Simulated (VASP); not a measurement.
Wanted: the native input for a VASP 6.6.1 run.

* Task: single point
* Functional: LDA
* Potentials or basis: VASP PAW LDA potentials, release 64 (Na_pv, K_sv, F)
* Cutoff: 600 eV
* k mesh: 4 × 4 × 4
* Occupations: gaussian, width 0.01 eV
* Spin: no spin polarisation
* Dipole correction: no
* Further INCAR settings: ALGO = Normal; EDIFF = 1e-06; NBANDS = 23

The structure of KNaF2 lies in POSCAR:

```
KNaF2
1.0
    1.7391397359      1.0040927948      5.8155052420
   -1.7391397359      1.0040927948      5.8155052420
    0.0000000000     -2.0081855893      5.8155052421
Na K F
1 1 2
Direct
    1.0000000000      0.0000000000      0.0000000000
    0.5000000000      0.5000000000      0.5000000000
    0.2610994597      0.2610994597      0.2610994597
    0.7389005403      0.7389005403      0.7389005403
```

The input as run:

INCAR

```
PREC = Accurate ; ENCUT = 600
EDIFF = 1E-6 ; ISMEAR = 0
SIGMA = 0.01 ; LREAL = F
LASPH = T ; NELM = 120
ALGO = Normal ; ISIF = 2
LWAVE = F ; LCHARG = F
NBANDS = 23 ; GGA_COMPAT = F
```

KPOINTS

```
regular mesh
0
Gamma
  4 4 4
```

Potentials or basis: VASP PAW LDA potentials, release 64 (Na_pv, K_sv, F).

Launch:

```console
$ cat potpaw_LDA.64/Na_pv/POTCAR potpaw_LDA.64/K_sv/POTCAR potpaw_LDA.64/F/POTCAR > POTCAR
$ mpirun -np 1 vasp_std > vasp.out
```

It gave:

The pressure is -3.2 GPa and the largest force is 0.096 eV/Å. The band gap on the k mesh is 5.87 eV.

Caveat: the k points lie up to 0.53 Å⁻¹ apart.

It took 47 s on 1 thread of Intel Xeon 8481C, on a shared host, peak memory 0.26 GiB.
